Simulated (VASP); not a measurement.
A run of VASP 6.6.1:

The input INCAR:

```
PREC = Accurate ; ENCUT = 600
EDIFF = 1E-7 ; ISMEAR = 0
SIGMA = 0.15 ; LREAL = F
LASPH = T ; NELM = 120
ALGO = Normal ; ISIF = 3
LWAVE = F ; LCHARG = F
GGA = PE ; IBRION = 2
NSW = 36 ; EDIFFG = -0.08
GGA_COMPAT = F ; NELMIN = 4
```

Contents of KPOINTS:

```
Automatic mesh
0
Gamma
  3 3 3
```

File POSCAR:

```
Ga4TeO
1.0
    5.1004910600      0.0000000000      0.0000000000
    0.0000000000      5.1004910600      0.0000000000
    0.0000000000      0.0000000000      5.1004910600
Ga Te O
4 1 1
Direct
    0.6939006500      0.6939006500      0.6939006500
    0.3060993500      0.3060993500      0.6939006500
    0.3060993500      0.6939006500      0.3060993500
    0.6939006500      0.3060993500      0.3060993500
    0.0000000000      0.0000000000      0.0000000000
    0.5000000000      0.5000000000      0.5000000000
```

Potentials or basis: VASP PAW PBE potentials, release 64 (Ga_d, Te, O).

Run with:

```bash
$ cat potpaw_PBE.64/Ga_d/POTCAR potpaw_PBE.64/Te/POTCAR potpaw_PBE.64/O/POTCAR > POTCAR
$ mpirun -np 1 vasp_std > vasp.out
```

Hardware: 1 thread of Intel Xeon 8481C, on a shared host.

**Question.** How long does it take, and how much memory?

**Answer.** Wall time 5.4 min on 1 thread of Intel Xeon 8481C, with other jobs on the host, peak memory 0.28 GiB. Counts: scf iterations 119, k points 4, ion steps 9.
